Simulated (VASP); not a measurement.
The system is Br.

```
Br
1.0
     3.41384    0.00000    0.00000
    -1.70692    2.95648    0.00000
     0.00000    0.00000    3.18981
Br
1
Direct
  0.00000 0.00000 0.00000
```

| Property | Result |
| --- | --- |
| Program | VASP 6.6.1 |
| Task | relaxation of cell and atoms |
| Functional | PBEsol |
| Potentials or basis | VASP PAW PBE potentials, release 64 (Br) |
| Cutoff | 600 eV |
| k mesh | 6 × 6 × 6 |
| Occupations | gaussian, width 0.1 eV |
| Spin | no spin polarisation |

At the start: pressure -5.1 GPa; volume 32.19 Å³/atom.

Q: How do energy, volume and symmetry change on relaxing?

A: Over 6 steps the energy falls by 134.2 meV/atom and the volume is 25.64 Å³/atom (-20.3 %); space group P6/mmm (No. 191, to 0.1 Å) before and after.

Step by step:
```
step  energy change (eV)  largest force (eV/Å)  pressure (GPa)  volume (Å³)
   1              0.0000                0.0000           -5.07        32.19
   2             -0.1181                0.0000           -2.45        27.68
   3             -0.1330                0.0000           -0.32        26.04
   4             -0.1332                0.0000           -0.03        25.86
   5             -0.1336                0.0000           -0.02        25.80
   6             -0.1342                0.0000            0.06        25.64
```

Final structure:
```
Br
1.0
     3.17194    0.00000    0.00000
    -1.58597    2.74698    0.00000
     0.00000    0.00000    2.94308
Br
1
Direct
  0.00000 0.00000 0.00000
```

Caveat: the volume moved by over 15 % at a fixed basis, so the end points are rough; the PAW data sets were made with another functional, which shifts forces and pressure a little; an odd number of electrons without spin polarisation forces a metal; a magnetic or distorted state may lie lower.

Run time: the PBEsol cell relaxation behind this needed 17 s of wall time on one MPI rank of Intel Xeon Platinum 8488C (Sapphire Rapids). The command was `mpirun -np 1 vasp_std > vasp.out`. The host was shared with other jobs, which can slow a run.
